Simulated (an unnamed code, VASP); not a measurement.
One calculation of AlN, two programs

INCAR

```
SYSTEM = AlN
ALGO = Normal
EDIFF = 1E-7
ENCUT = 520
GGA = CA
ISIF = 2
ISMEAR = 0
LASPH = .True.
LCHARG = .False.
LREAL = .False.
LWAVE = .False.
NBANDS = 16
NELM = 80
PREC = Accurate
SIGMA = 0.05
```

Contents of KPOINTS:

```
k-points
0
Gamma
  9 9 6
  0 0 0
```

The input POSCAR:

```
AlN
1.0
    3.2758593918      0.0000000000      0.0000000000
   -1.6379296959      2.8369774526      0.0000000000
    0.0000000000      0.0000000000      4.1006874222
Al N
2 2
Direct
    0.3333333333      0.6666666667      0.7609379390
    0.6666666667      0.3333333333      0.2609379390
    0.3333333333      0.6666666667      0.2289303619
    0.6666666667      0.3333333333      0.7289303619
```

Input for the unnamed code:

```yaml
crystal:
  lattice:
    - [3.2758593918, 0.0, 0.0]
    - [-1.6379296959, 2.8369774526, 0.0]
    - [0.0, 0.0, 4.1006874222]
  atoms:
    - { symbol: Al, position: [0.3333333333, 0.6666666667, 0.760937939] }
    - { symbol: Al, position: [0.6666666667, 0.3333333333, 0.260937939] }
    - { symbol: "N", position: [0.3333333333, 0.6666666667, 0.2289303619] }
    - { symbol: "N", position: [0.6666666667, 0.3333333333, 0.7289303619] }
basis:
  ecutwfc: 520.0
kpoints:
  mp_grid: { grid: [9, 9, 6] }
hamiltonian:
  xc: lda
  pseudopotentials: { kind: paw, paw: { folder: soft_1 } }
scf:
  occupations: { method: gaussian, width: 0.05 }
output:
  forces: true
  stress: true
  eigenvalues: true
```

Change from the starting cell: mode 4 frozen in at -0.086 Å, equal normal strain along x, y and z +0.0000.

Alike in both runs: task single point; functional LDA; k mesh 9 × 9 × 6; occupations gaussian, width 0.05 eV; no spin polarisation.

|  | VASP | unnamed code |
| --- | --- | --- |
| version | VASP 6.6.1 | unnamed code |
| potentials or method | VASP PAW LDA potentials, release 64 (Al, N), cutoff 520 eV | scalar-relativistic, plane waves, PAW |
| valence electrons in the cell | 16 | 16 |

The unnamed code gave:

- gap on the k mesh at the Fermi level (eV): 3.70
- least direct gap on the mesh (eV): 3.70
- pressure (GPa): 1.8
- traceless stress, the component that is largest in VASP (GPa): 6.02
- rms of the force components (eV/Å): 0.286

Problem. Which values does VASP return?

Solution. gap on the k mesh at the Fermi level (eV): 3.70; least direct gap on the mesh (eV): 3.70; pressure (GPa): 2.5; traceless stress, the component that is largest in VASP (GPa): 6.00; rms of the force components (eV/Å): 0.299.

LDA's correlation is that of Perdew and Zunger in VASP and of Perdew and Wang (1992) in the unnamed code. Atom by atom the forces differ by 0.013 eV/Å (rms over components).

Run times:

|  | unnamed code | VASP |
| --- | --- | --- |
| wall time | 1 s | not given |
| run on | 1 thread | 1 core |
| processor | AMD EPYC 9R45 (Zen 5) | Intel Xeon 8259CL |
| launch command | `dft run input.yaml --threads 1 --pin off --max-ram 2048MiB --backend cpu --events-out ev --progress --plain --runs-dir out` | `mpirun -np 1 vasp_std > vasp.out` |

Each time is that of a single run on a shared host, so it is rough. A time includes anything else that the run computed. The unnamed code was a development build.
